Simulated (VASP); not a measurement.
# SnS2 (P-3m1) in VASP: a series of runs

SnS2 is run at these levels: PBEsol; tasks: single point, relaxation of cell and atoms.

Program: VASP 6.6.1. These are calculated values, not measurements. Logs are shortened: lines on timing, memory, paths and dates and some standing lists are left out, and cuts for length are marked.

**1. The cell of the first run**

The structure is trigonal, space group P-3m1 (No. 164). The conventional cell has a = 3.651 Å, b = 3.651 Å, c = 6.059 Å, α = 90.00°, β = 90.00°, γ = 120.00°. Within 3.4 Å of Sn (site symmetry -3m) lie 6 S at 2.57 Å. S (site symmetry 3m) has 3 Sn at 2.57 Å within 3.4 Å.

**2. Single point, PBEsol**

File INCAR:

```
PREC = Accurate
ENCUT = 500
EDIFF = 1E-6
ISMEAR = -5
SIGMA = 0.02
LREAL = F
LASPH = T
NELM = 120
ALGO = Normal
ISIF = 2
LWAVE = F
LCHARG = F
GGA = PS
NBANDS = 20
ISYM = 0
GGA_COMPAT = F
```

File KPOINTS:

```
regular mesh
0
Gamma
  12 12 6
```

File POSCAR:

```
SnS2
1.0
    3.6513143051      0.0000000000      0.0000000000
   -1.8256571525      3.1621309454      0.0000000000
    0.0000000000      0.0000000000      6.0589189161
Sn S
1 2
Direct
    0.0000000000      0.0000000000      0.0000000000
    0.6666666667      0.3333333333      0.2432430389
    0.3333333333      0.6666666667      0.7567569611
```

Potentials or basis: VASP PAW PBE potentials, release 64 (Sn_d, S).

Run with:

```console
cat potpaw_PBE.64/Sn_d/POTCAR potpaw_PBE.64/S/POTCAR > POTCAR
mpirun -np 1 vasp_std > vasp.out
```

OUTCAR:

```text
PREC = Accurate
   ENCUT = 500
   EDIFF = 1E-6
   ISMEAR = -5
   LREAL = F
   LASPH = T
   NELM = 120
   ISIF = 2
   GGA = PS
   ISYM = 0

 ion  position               nearest neighbor table
   1  0.000  0.000  0.000-   2 2.57   3 2.57   3 2.57   2 2.57   2 2.57   3 2.57
   2  0.667  0.333  0.243-   1 2.57   1 2.57   1 2.57
   3  0.333  0.667  0.757-   1 2.57   1 2.57   1 2.57

IMPORTANT INFORMATION: All symmetrisations will be switched off!
NOSYMM: (Re-)initialisation of all symmetry stuff for point group C_1.

----------------------------------------------------------------------------------------

                                     Primitive cell

  volume of cell :      69.9559

  direct lattice vectors                    reciprocal lattice vectors
     3.651314305  0.000000000  0.000000000     0.273873985  0.158121219  0.000000000
    -1.825657153  3.162130945  0.000000000     0.000000000  0.316242438  0.000000000
     0.000000000  0.000000000  6.058918916     0.000000000  0.000000000  0.165045945

  length of vectors
     3.651314305  3.651314305  6.058918916     0.316242438  0.316242438  0.165045945

  position of ions in fractional coordinates (direct lattice)
     0.000000000  0.000000000  0.000000000
     0.666666667  0.333333333  0.243243039
     0.333333333  0.666666667  0.756756961

  ion indices of the primitive-cell ions
   primitive index   ion index
                 1           1
                 2           2
                 3           3

----------------------------------------------------------------------------------------

 KPOINTS: regular mesh

Automatic generation of k-mesh.
 Grid dimensions read from file:
 generate k-points for:   12   12    6

 Generating k-lattice:

  Cartesian coordinates                     Fractional coordinates (reciprocal lattice)
     0.022822832  0.013176768  0.000000000     0.083333333 -0.000000000  0.000000000
     0.000000000  0.026353537  0.000000000     0.000000000  0.083333333  0.000000000
     0.000000000  0.000000000  0.027507658     0.000000000  0.000000000  0.166666667

  Length of vectors
     0.026353537  0.026353537  0.027507658

  Shift w.r.t. Gamma in fractional coordinates (k-lattice)
     0.000000000  0.000000000  0.000000000

 TETIRR: Found   2592 inequivalent tetrahedra from     5184

 Subroutine IBZKPT returns following result:
 ===========================================

 Found    436 irreducible k-points:

 Following reciprocal coordinates:
            Coordinates               Weight
  0.000000  0.000000  0.000000      1.000000
  0.083333  0.000000  0.000000      2.000000
  0.000000  0.083333  0.000000      2.000000
 -0.083333  0.083333  0.000000      2.000000
  0.166667 -0.000000  0.000000      2.000000
  0.000000  0.166667  0.000000      2.000000
[... 16 lines left out ...]
  0.166667  0.083333  0.000000      2.000000
 -0.083333  0.250000  0.000000      2.000000
 [... further k-points ...]
   k-points           NKPTS =    436   k-points in BZ     NKDIM =    436   number of bands    NBANDS=     20
   number of dos      NEDOS =    301   number of ions     NIONS =      3
   total plane-waves  NPLWV =  37632
   dimension x,y,z NGX =    28 NGY =   28 NGZ =   48
   dimension x,y,z NGXF=    56 NGYF=   56 NGZF=   96
   ions per type =               1   2
   NGX,Y,Z   is equivalent  to a cutoff of  12.75, 12.75, 13.17 a.u.
   NGXF,Y,Z  is equivalent  to a cutoff of  25.50, 25.50, 26.34 a.u.
 SYSTEM =  unknown system
   PREC   = accura    normal or accurate (medium, high low for compatibility)
   ISTART =      0    job   : 0-new  1-cont  2-samecut
   ICHARG =      2    charge: 1-file 2-atom 10-const
   ISPIN  =      1    spin polarized calculation?
   LNONCOLLINEAR =      F non collinear calculations
   LSORBIT =      F    spin-orbit coupling
   LASPH  =      T    aspherical Exc in radial PAW
   ENCUT  =  500.0 eV  36.75 Ry    6.06 a.u.   6.66  6.66 11.05*2*pi/ulx,y,z
   NELM   =    120;   NELMIN=  2; NELMDL= -5     # of ELM steps
   EDIFF  = 0.1E-05   stopping-criterion for ELM
   LREAL  =      F    real-space projection
   EDIFFG = 0.1E-04   stopping-criterion for IOM
   NSW    =      0    number of steps for IOM
   IBRION =     -1    ionic relax: 0-MD 1-quasi-New 2-CG
   NFREE  =      0    steps in history (QN), initial steepest desc. (CG)
   ISIF   =      2    stress and relaxation
   ISYM   =      0    0-nonsym 1-usesym 2-fastsym
   POTIM  = 0.5000    time-step for ionic-motion
   TEBEG  =    0.0;   TEEND  =   0.0 temperature during run
   PSTRESS=    0.0 pullay stress
   NELECT =      26.0000    total number of electrons
   NUPDOWN=      -1.0000    fix difference up-down
   EMIN   =  10.00;   EMAX   =-10.00  energy-range for DOS
   EFERMI =   0.00;   METHOD = LEGACY
   ISMEAR =    -5;   SIGMA  =   0.02  broadening in eV -4-tet -1-fermi 0-gaus
   EFERMI_NEDOS =   21; number of points for ismear=-14 and -15
   IALGO  =     38    algorithm
   IMIX   =      4    mixing-type and parameters
     AMIX     =   0.40;   BMIX     =  1.00
     AMIX_MAG =   1.60;   BMIX_MAG =  1.00
  volume/ion in A,a.u.               =      23.32       157.36
  Fermi-wavevector in a.u.,A,eV,Ry     =   1.177040  2.224283 18.849825  1.385423
  Thomas-Fermi vector in A             =   2.313393
   LORBIT       =      0    0 simple, 1 ext, 2 COOP (PROOUT), +10 PAW based schemes
   GGA     = PS    functional components
   LHFCALC =     F    Hartree Fock is set to
   AEXX    =    0.0000 exact exchange contribution
   IVDW    =     0    specifies the selected vdW correction
   LEPSILON=     F    determine dielectric tensor
   LRPA    =     F    only Hartree local field effects (RPA)
 non-spin polarized calculation
 Fermi weights with tetrahedron method with Bloechl corrections
  energy-cutoff  :      500.00
  volume of cell :       69.96
 maximum number of plane-waves:      1810
   NGX = 13   NGY = 13   NGZ = 23

 number of electron      26.0000011 magnetization

 Free energy of the ion-electron system (eV)
  ---------------------------------------------------
  ext. energy  EPLUGINS =         0.00000000
  ---------------------------------------------------
  free energy    TOTEN  =       -14.27220765 eV

  energy without entropy =      -14.27220765  energy(sigma->0) =      -14.27220765

 E-fermi :   4.2469     XC(G=0):  -9.6338

 val. band max:        4.1780794390   @ k =  -0.1667   0.0000   0.1667
 cond. band min:       5.6143322885   @ k =   0.0000   0.5000   0.3333
 fundamental gap:      1.4362528495
 Fermi energy:         4.2469487350

 k-point     1 :       0.0000    0.0000    0.0000
  band No.  band energies     occupation
      1     -16.5567      2.00000
      2     -16.5567      2.00000
      3     -16.5135      2.00000
      4     -16.4853      2.00000
      5     -16.4853      2.00000
      6      -9.4826      2.00000
[... 12 lines left out ...]
     19      13.7258      0.00000
     20      13.7258      0.00000

 k-point     2 :       0.0833    0.0000    0.0000
  band No.  band energies     occupation
      1     -16.5611      2.00000
      2     -16.5524      2.00000
      3     -16.5102      2.00000
      4     -16.4883      2.00000
      5     -16.4851      2.00000
      6      -9.4042      2.00000
[... 12 lines left out ...]
     19      13.2075      0.00000
     20      13.8284      0.00000

 k-point     3 :       0.0000    0.0833    0.0000
  band No.  band energies     occupation
      1     -16.5611      2.00000
      2     -16.5524      2.00000
      3     -16.5102      2.00000
      4     -16.4883      2.00000
      5     -16.4851      2.00000
      6      -9.4042      2.00000
[... 12 lines left out ...]
     19      13.2075      0.00000
     20      13.8284      0.00000

 k-point     4 :      -0.0833    0.0833    0.0000
  band No.  band energies     occupation
      1     -16.5611      2.00000
      2     -16.5524      2.00000
      3     -16.5102      2.00000
      4     -16.4883      2.00000
      5     -16.4851      2.00000
      6      -9.4042      2.00000
[... 12 lines left out ...]
     19      13.2075      0.00000
     20      13.8285      0.00000

 k-point     5 :       0.1667   -0.0000    0.0000
  band No.  band energies     occupation
      1     -16.5744      2.00000
      2     -16.5417      2.00000
      3     -16.5029      2.00000
      4     -16.4934      2.00000
      5     -16.4833      2.00000
      6      -9.1725      2.00000
[... 12 lines left out ...]
     19      13.2264      0.00000
     20      14.0588      0.00000

 k-point     6 :       0.0000    0.1667    0.0000
  band No.  band energies     occupation
      1     -16.5744      2.00000
      2     -16.5417      2.00000
      3     -16.5029      2.00000
      4     -16.4934      2.00000
      5     -16.4833      2.00000
      6      -9.1725      2.00000
[... 12 lines left out ...]
     19      13.2264      0.00000
     20      14.0615      0.00000

 k-point     7 :      -0.1667    0.1667    0.0000
  band No.  band energies     occupation
      1     -16.5744      2.00000
      2     -16.5417      2.00000
      3     -16.5029      2.00000
      4     -16.4934      2.00000
      5     -16.4833      2.00000
      6      -9.1725      2.00000
[... 12 lines left out ...]
     19      13.2264      0.00000
     20      14.0570      0.00000
[... 277 lines left out ...]
 k-point    20 :       0.0833    0.0833    0.0000
  band No.  band energies     occupation
      1     -16.5688      2.00000
      2     -16.5463      2.00000
      3     -16.5039      2.00000
      4     -16.4933      2.00000
      5     -16.4838      2.00000
      6      -9.2490      2.00000
[... 12 lines left out ...]
     19      13.1042      0.00000
     20      13.9387      0.00000

 k-point    21 :      -0.0833    0.1667    0.0000
  band No.  band energies     occupation
      1     -16.5688      2.00000
      2     -16.5463      2.00000
      3     -16.5039      2.00000
      4     -16.4933      2.00000
      5     -16.4838      2.00000
      6      -9.2490      2.00000
[... 12 lines left out ...]
     19      13.1042      0.00000
     20      13.9388      0.00000

 k-point    22 :      -0.1667    0.0833    0.0000
  band No.  band energies     occupation
      1     -16.5688      2.00000
      2     -16.5463      2.00000
      3     -16.5039      2.00000
      4     -16.4933      2.00000
      5     -16.4838      2.00000
      6      -9.2490      2.00000
[... 12 lines left out ...]
     19      13.1042      0.00000
     20      13.9387      0.00000

 k-point    23 :       0.1667    0.0833    0.0000
  band No.  band energies     occupation
      1     -16.5837      2.00000
      2     -16.5380      2.00000
      3     -16.5023      2.00000
      4     -16.4928      2.00000
      5     -16.4778      2.00000
      6      -8.9469      2.00000
[... 12 lines left out ...]
     19      12.6151      0.00000
     20      14.3264      0.00000

 k-point    24 :      -0.0833    0.2500    0.0000
  band No.  band energies     occupation
      1     -16.5837      2.00000
      2     -16.5380      2.00000
      3     -16.5023      2.00000
      4     -16.4928      2.00000
      5     -16.4778      2.00000
      6      -8.9469      2.00000
[... 12 lines left out ...]
     19      12.6151      0.00000
     20      14.3146      0.00000

 [... further k-points ...]
[... 5 lines left out ...]
  --------------------------------------------------------------------------------------
  -------------------------------------------------------------------------------------
  Total       -0.0366922     -0.0366905     -0.0148424     -0.0000005     -0.0000005      0.0000003
  in kB       -0.8403496     -0.8403120     -0.3399314     -0.0000120     -0.0000110      0.0000074
  external PRESSURE =      -0.6735310 kB  Pullay stress =       0.0000000 kB

 VOLUME and BASIS-vectors are now :
 -----------------------------------------------------------------------------
  energy-cutoff  :      500.00
  volume of cell :       69.96
      direct lattice vectors                 reciprocal lattice vectors
     3.651314305  0.000000000  0.000000000     0.273873985  0.158121219  0.000000000
    -1.825657153  3.162130945  0.000000000     0.000000000  0.316242438  0.000000000
     0.000000000  0.000000000  6.058918916     0.000000000  0.000000000  0.165045945

 POSITION                                       TOTAL-FORCE (eV/Angst)
 -----------------------------------------------------------------------------------
      0.00000      0.00000      0.00000        -0.000000     -0.000000      0.000000
      1.82566      1.05404      1.47379         0.000000      0.000000      0.000140
     -0.00000      2.10809      4.58513         0.000000      0.000000     -0.000140
 -----------------------------------------------------------------------------------
    total drift:                               -0.000000     -0.000001      0.000001

  FREE ENERGIE OF THE ION-ELECTRON SYSTEM (eV)
  ---------------------------------------------------
  free  energy   TOTEN  =       -14.2722076529 eV

  energy  without entropy=      -14.2722076529  energy(sigma->0) =      -14.27220765
```

It took 12 min on 1 thread of Intel Xeon 8259CL, shared host; peak memory 0.6 GiB.

What came out:

```yaml
Free_energy: -14.2722 eV
Pressure: -0.1 GPa
Band_gap_on_the_k_mesh: 1.44 eV (least direct gap 1.84 eV)
```

Levels at points of the mesh, in eV from the valence-band top:
```csv
k point,band 10,band 11,band 12,band 13,band 14,band 15,band 16,band 17
"(0.00, 0.00, 0.00)",-0.53,-0.21,-0.21,-0.05,1.97,3.65,5.44,5.44
"(0.50, 0.00, 0.00)",-2.55,-2.41,-0.85,-0.21,1.68,4.48,6.00,6.25
"(0.00, 0.50, 0.00)",-2.55,-2.41,-0.85,-0.21,1.68,4.48,6.00,6.25
"(0.50, 0.50, 0.00)",-2.55,-2.41,-0.85,-0.21,1.68,4.48,6.00,6.25
"(0.00, 0.00, 0.50)",-0.59,-0.59,-0.12,-0.12,3.05,3.70,5.25,5.25
"(0.50, 0.00, 0.50)",-2.30,-1.80,-0.61,-0.47,1.47,4.69,5.58,6.32
"(0.00, 0.50, 0.50)",-2.30,-1.80,-0.61,-0.47,1.47,4.69,5.58,6.32
"(0.50, 0.50, 0.50)",-2.30,-1.80,-0.61,-0.47,1.47,4.69,5.58,6.32
```

Caveat: the PAW data sets were made with another functional, which shifts forces and pressure a little; spin-orbit coupling is left out, which moves the levels of the heavy elements; this functional lacks dispersion, which binds layers or chains, so the pressure and a relaxed spacing across them are unreliable.

**3. Relaxation of cell and atoms, PBEsol**

File INCAR:

```
ALGO = Normal
EDIFF = 1E-7
EDIFFG = -0.001
ENCUT = 500
GGA = PS
GGA_COMPAT = False
IBRION = 2
ISIF = 3
ISMEAR = 0
LASPH = True
LCHARG = False
LREAL = False
LWAVE = False
NELM = 120
NELMIN = 4
NSW = 80
PREC = Accurate
SIGMA = 0.01
```

File KPOINTS:

```
k-points
0
Gamma
  12 12 6
```

File POSCAR:

```
SnS2
1.0
    3.6513143057      0.0000000000      0.0000000000
   -1.8256571528      3.1621309459      0.0000000000
    0.0000000000      0.0000000000      6.0589189068
Sn S
1 2
Direct
    0.0000000000      0.0000000000      0.0000000000
    0.6666666667      0.3333333333      0.2432430387
    0.3333333333      0.6666666667      0.7567569613
```

Potentials or basis: VASP PAW PBE potentials, release 64 (Sn_d, S).

Run with:

```console
cat potpaw_PBE.64/Sn_d/POTCAR potpaw_PBE.64/S/POTCAR > POTCAR
mpirun -np 1 vasp_std > vasp.out
```

Wall time 17 min (1 thread of Oxide Virtual Turin-like, shared host); peak memory 0.23 GiB.

The run converged. Its results:

```yaml
Free_energy: -14.2722 eV
Relaxed_volume: 23.25 Å³/atom
Relaxed_cell: a = 3.650 Å, b = 3.650 Å, c = 6.048 Å, α = 90.00°, β = 90.00°, γ = 120.00°
Space_group_after_relaxing_to_0.1_Å: P-3m1 (No. 164)
Ionic_steps: 25
Pressure_after_relaxing: 0.0 GPa
Band_gap_on_the_k_mesh: 1.43 eV (least direct gap 1.84 eV)
```

Final structure:
```yaml
crystal:
  lattice:
    - [3.64958, 0.00000, 0.00000]
    - [-1.82479, 3.16063, 0.00000]
    - [0.00000, 0.00000, 6.04758]
  atoms:
    - { symbol: Sn, position: [0.00000, 0.00000, 0.00000] }
    - { symbol: S, position: [0.66667, 0.33333, 0.24378] }
    - { symbol: S, position: [0.33333, 0.66667, 0.75622] }
```

Levels at points of the mesh, in eV from the valence-band top:
```csv
k point,band 11,band 12,band 13,band 14,band 15,band 16
"(0.00, 0.00, 0.00)",-0.22,-0.22,-0.05,1.97,3.66,5.45
"(0.50, 0.00, 0.00)",-2.42,-0.87,-0.21,1.69,4.48,5.99
"(0.00, 0.00, 0.50)",-0.59,-0.12,-0.12,3.06,3.71,5.25
"(0.50, 0.00, 0.50)",-1.80,-0.61,-0.48,1.47,4.69,5.57
```

Caveat: the PAW data sets were made with another functional, which shifts forces and pressure a little; spin-orbit coupling is left out, which moves the levels of the heavy elements; this functional lacks dispersion, which binds layers or chains, so the pressure and a relaxed spacing across them are unreliable. A k mesh can miss the band edges.
